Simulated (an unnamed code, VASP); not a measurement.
## Cl in VASP and in the unnamed code

File INCAR:

```
SYSTEM = Cl
ALGO = Normal ; EDIFF = 1E-7
ENCUT = 520 ; GGA = PE
ISIF = 2 ; ISMEAR = 0
LASPH = .True. ; LCHARG = .True.
LELF = .True. ; LREAL = .False.
LVHAR = .True. ; LWAVE = .False.
NBANDS = 10 ; NELM = 80
PREC = Accurate ; SIGMA = 0.1
```

KPOINTS

```
k-points
0
Gamma
  22 22 22
  0 0 0
```

Contents of POSCAR:

```
Cl
1.0
   -1.2878014315      1.2878014315      3.6106151712
    1.2878014315     -1.2878014315      3.6106151712
    1.2878014315      1.2878014315     -3.6106151712
Cl
1
Direct
    0.0000000000      0.0000000000      0.0000000000
```

Input for the unnamed code:

```yaml
crystal:
  lattice:
    - [-1.2878014315, 1.2878014315, 3.6106151712]
    - [1.2878014315, -1.2878014315, 3.6106151712]
    - [1.2878014315, 1.2878014315, -3.6106151712]
  atoms:
    - { symbol: Cl, position: [0.0, 0.0, 0.0] }
basis:
  ecutwfc: 420
kpoints:
  mp_grid: { grid: [22, 22, 22] }
hamiltonian:
  xc: pbe
scf:
  occupations: { method: gaussian, width: 0.1 }
output:
  forces: true
  stress: true
  eigenvalues: true
```

Alike in both runs: task single point; functional PBE; k mesh 22 × 22 × 22; occupations gaussian, width 0.1 eV; no spin polarisation.

```csv
,VASP,unnamed code
version,VASP 6.6.1,unnamed code
potentials or method,"VASP PAW PBE potentials, release 64 (Cl)","scalar-relativistic, plane waves, PAW"
plane-wave cutoff (eV),520,420
valence electrons in the cell,7,7
```

```csv
,VASP,unnamed code,unnamed code less VASP
gap on the k mesh at the Fermi level (eV),none,none,-
pressure (GPa),2.3,2.4,+0.11
"traceless stress, the component that is largest in VASP (GPa)",-1.34,-1.38,-0.042
```

A gap of «none» marks a metal or a gap that the smearing closes.

Cost of the runs:

- unnamed code: 4.6 s of wall time on 1 thread (processor not recorded), started by `dft run input.yaml --threads 1 --pin off --max-ram 1331MiB --backend cpu --events-out ev --progress --plain --runs-dir out`.

Each time is that of a single run on a shared host, so it is rough. A time includes anything else that the run computed. The unnamed code was a development build. These times show the scale of the cost.
